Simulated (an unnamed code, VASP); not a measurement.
SiC in VASP and in the unnamed code

```
Si C
1.0
     3.07569    0.00000    0.00000
    -1.53785    2.66363    0.00000
     0.00000    0.00000   10.07065
Si C
4 4
Direct
  0.00000 0.00000 0.18789
  0.00000 0.00000 0.68789
  0.33333 0.66667 0.43784
  0.66667 0.33333 0.93784
  0.00000 0.00000 0.00046
  0.00000 0.00000 0.50046
  0.33333 0.66667 0.24980
  0.66667 0.33333 0.74980
```

Alike in both runs: functional SVWN5; k mesh 10 × 10 × 3; occupations fermi-dirac, width 0.05 eV; no spin polarisation.

|  | VASP | unnamed code |
| --- | --- | --- |
| version | VASP 6.6.1 | unnamed code |
| potentials or method | VASP PAW PBE potentials, release 64 (Si, C_h) | unnamed-code PAW |
| plane-wave cutoff (eV) | 1300 | 420 |
| valence electrons in the cell | 32 | 32 |
| task | single point | band structure |

```tsv
	VASP	unnamed code	unnamed code less VASP
gap on the k mesh at the Fermi level (eV)	2.18	2.18	+0.002
least direct gap on the mesh (eV)	3.31	3.30	-0.007
pressure (GPa)	-2.8	-4.0	-1.17
```

VASP's potentials were made for PBE, not for SVWN5. The functional is the same, so the differences come from potentials, cutoffs and numerics.

Time and hardware:

- unnamed code: 12 s of wall time on 2 threads of an Arm Neoverse V1, started by `dft run input.yaml --threads 2 --pin off --max-ram 5120MiB --backend cpu --events-out ev --progress --plain --runs-dir out`.

Each time is that of a single run on a host shared with other jobs, which can slow it. A run may also have computed things that aren't shown. The unnamed code was a development build. These times show the scale of the cost.
